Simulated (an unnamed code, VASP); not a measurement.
**Al16HRu16: VASP beside the unnamed code**

```
CELL_PARAMETERS angstrom
0.00000 6.00688 6.00688
6.00688 0.00000 6.00688
6.00688 6.00688 0.00000
ATOMIC_POSITIONS crystal
Al 0.99982 0.00095 0.99890
Al 0.24782 0.25334 0.24928
Al 0.99673 0.00225 0.50038
Al 0.24913 0.25025 0.74961
Al 0.00227 0.50060 0.99910
Al 0.24931 0.75057 0.24929
Al 0.99967 0.49896 0.50090
Al 0.24931 0.74797 0.75205
Al 0.49950 0.00077 0.99910
Al 0.74947 0.24781 0.25190
Al 0.50211 0.00076 0.49926
Al 0.75112 0.25040 0.74946
Al 0.49950 0.49948 0.99761
Al 0.76228 0.75447 0.24540
Al 0.49561 0.48780 0.51206
Al 0.75059 0.75057 0.74651
Ru 0.12423 0.12583 0.12443
Ru 0.37455 0.37552 0.37413
Ru 0.12689 0.12320 0.62360
Ru 0.37497 0.37290 0.87702
Ru 0.12725 0.62504 0.12475
Ru 0.36911 0.88097 0.37808
Ru 0.12434 0.62573 0.62433
Ru 0.37464 0.87543 0.87403
Ru 0.62433 0.12573 0.12435
Ru 0.87297 0.37710 0.37427
Ru 0.62504 0.12283 0.62696
Ru 0.87383 0.37625 0.87667
Ru 0.62830 0.62178 0.11889
Ru 0.87718 0.87511 0.37481
Ru 0.62448 0.62559 0.62277
Ru 0.87454 0.87551 0.87414
H 0.55086 0.69922 0.30063
```

Alike in both runs: functional PBE; k mesh 2 × 2 × 2; occupations methfessel-paxton of order 1, width 0.1 eV; no spin polarisation.

The unnamed code relaxed the structure, and its values are those at the end. VASP's run is a single point on that final structure, the one shown.

|  | VASP | unnamed code |
| --- | --- | --- |
| version | VASP 6.6.1 | unnamed code |
| potentials or method | VASP PAW PBE potentials, release 64 (Al, Ru_pv, H) | plane-wave PAW DFT |
| plane-wave cutoff (eV) | 520 | 420 |
| valence electrons in the cell | 273 | 305 |

VASP gave:

* rms of the force components (eV/Å): 0.004

Which values does the unnamed code return?

rms of the force components (eV/Å): 0.002.

VASP's potentials hold 273 valence electrons a cell and the unnamed code's 305, so a difference there can come from the potentials and not from the codes.

The k mesh is coarse, so the values compare programs but aren't converged.

How long it took:

|  | VASP | unnamed code |
| --- | --- | --- |
| wall time | not given | 13 s |
| run on | 1 MPI rank | 8 threads |
| processor | AMD EPYC 7R13 (Zen 3) | Intel Xeon Platinum 8488C (Sapphire Rapids) |
| GPUs | 1 NVIDIA H100 GPU | none |
| launch command | `mpirun -np 1 vasp_std > vasp.out` | `dft run input.yaml --threads 8 --pin off --max-ram 18841MiB --backend cpu --events-out ev --progress --plain --runs-dir out` |

Each run was timed once on a host shared with other jobs, which can slow it. The unnamed code's time covers its whole relaxation, of 5 steps. The unnamed code was a development build.
